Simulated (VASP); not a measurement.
Input of a VASP 6.6.1 run:

INCAR

```
SYSTEM = H16SO10
ALGO = Normal ; EDIFF = 1E-6
ENCUT = 520 ; GGA = PS
GGA_COMPAT = .False. ; ISIF = 2
ISMEAR = -1 ; LASPH = .True.
LCHARG = .False. ; LREAL = .False.
LWAVE = .False. ; NBANDS = 60
NELM = 120 ; PREC = Accurate
SIGMA = 0.05
```

KPOINTS

```
k-points
0
Gamma
  1 1 1
  0 0 0
```

File POSCAR:

```
H16SO10
1.0
    7.0162890000      0.0000000000      0.0000000000
    0.0000000000      7.0162890000      0.0000000000
    0.0000000000      0.0000000000      7.0162890000
O H S
10 16 1
Direct
    0.3794028439      0.5905686040      0.0025512062
    0.8427674516      0.9307769392      0.0136396890
    0.5011338615      0.9501746579      0.1985807597
    0.4721869353      1.0255848925      0.7822938878
    0.6035811809      0.2558760051      1.0608314452
    0.0898053088      0.4586327616      0.7420731957
    0.7416028616      0.6359487188      0.7134825832
    0.4137372335      0.6773666250      0.5018749940
    0.2747463795      0.3196989178      0.3581665464
    0.0792726753      0.0259966487      0.3896504263
    0.2473672336      0.5529988859     -0.0546870290
    0.3607320052      0.5744204664      0.1482407580
    0.9036258341      0.9217408234      0.1328195005
    0.8067370087      1.0507263883     -0.0255263146
    0.6014575511      1.0614585574      0.1554097900
    0.4705621447      0.8800948764      0.0863134344
    0.4737262105      0.8861094519      0.7724453768
    0.3526080525      1.0740008001      0.7301580650
    0.5185647284      0.3753693726      1.0602898484
    0.5302803234      0.1713298868      0.9818580734
    0.1687074178      0.5201610139      0.6623444388
   -0.0616280202      0.4931381817      0.7521497475
    0.6165510001      0.5895424205      0.7631812202
    0.7727161752      0.7475889320      0.8084758196
    0.3235186008      0.5719547755      0.4472449752
    0.5077898017      0.7392654436      0.4311253428
    0.1982957087      0.1498940537      0.2692448957
```

Potentials or basis: VASP PAW PBE potentials, release 64 (O, H, S).

Command:

```sh
$ cat potpaw_PBE.64/O/POTCAR potpaw_PBE.64/H/POTCAR potpaw_PBE.64/S/POTCAR > POTCAR
$ mpirun -np 1 vasp_gam > vasp.out
```

Q: Estimate the largest force.

A: 7.201 eV/Å.

Q: Estimate the pressure.

A: -0.8 GPa.

Stress tensor (GPa, compression positive):
```
-2.85  0.05 -0.67
 0.05 -0.62 -1.25
-0.67 -1.25  1.08
```

Caveat: the k points lie up to 0.90 Å⁻¹ apart, too coarse for converged energies, forces and pressures; the atoms stand as in a frame of molecular dynamics; the PAW data sets were made with another functional, which shifts forces and pressure a little.

The PBEsol single point behind this (27 atoms in its input) took 44 s of wall time on one MPI rank of Intel Xeon 8481C. The host was shared with other jobs, which can slow a run.
